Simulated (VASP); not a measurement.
Here is a VASP 6.6.1 calculation.

The input INCAR:

```
SYSTEM = Mn
ALGO     = Normal         ! electronic algorithm
EDIFF    = 1E-6           ! SCF threshold, eV
ENCUT    = 680            ! plane-wave cutoff, eV
GGA      = PE             ! functional
GGA_COMPAT= .False.      
ISIF     = 2              ! what is computed and relaxed
ISMEAR   = -1             ! smearing method
ISPIN    = 2              ! spin polarisation
LASPH    = .True.         ! aspherical terms in the spheres
LCHARG   = .False.        ! write CHGCAR
LMAXMIX  = 4              ! l up to which the mixer works
LORBIT   = 11             ! projections on sites
LREAL    = .False.        ! projectors in reciprocal space
LWAVE    = .False.        ! write WAVECAR
MAGMOM   = 4 4            ! initial moments
NBANDS   = 26             ! bands
NELM     = 200            ! most SCF steps
NUPDOWN  = 8.0            ! fixed moment
PREC     = Accurate       ! precision mode
SIGMA    = 0.05           ! smearing width, eV
```

Contents of KPOINTS:

```
k-points
0
Gamma
  10 10 6
  0 0 0
```

Contents of POSCAR:

```
Mn
1.0
    2.4836457705      0.0000000000      0.0000000000
   -1.2418228853      2.1509003313      0.0000000000
    0.0000000000      0.0000000000      4.0261950000
Mn
2
Direct
    0.3333333333      0.6666666667      0.2500000000
    0.6666666667      0.3333333333      0.7500000000
```

Potentials or basis: VASP PAW PBE potentials, release 64 (Mn_sv).

Command:

```bash
$ cat potpaw_PBE.64/Mn_sv/POTCAR > POTCAR
$ mpirun -np 1 vasp_std > vasp.out
```

Q: Estimate the pressure.

A: 101.8 GPa.

Stress tensor (GPa, compression positive):
```
101.98   0.00   0.00
  0.00 101.98   0.00
  0.00   0.00 101.30
```

Caveat: the cell stands under pressure; the total moment is fixed, so each spin has its own Fermi level and the state may be an excited one.

Timing: the PBE single point behind this (2 atoms in its input) took 86 s of wall time on one MPI rank of Intel Xeon Platinum 8259CL (Skylake/Cascade Lake). The host was shared with other jobs, which can slow a run.
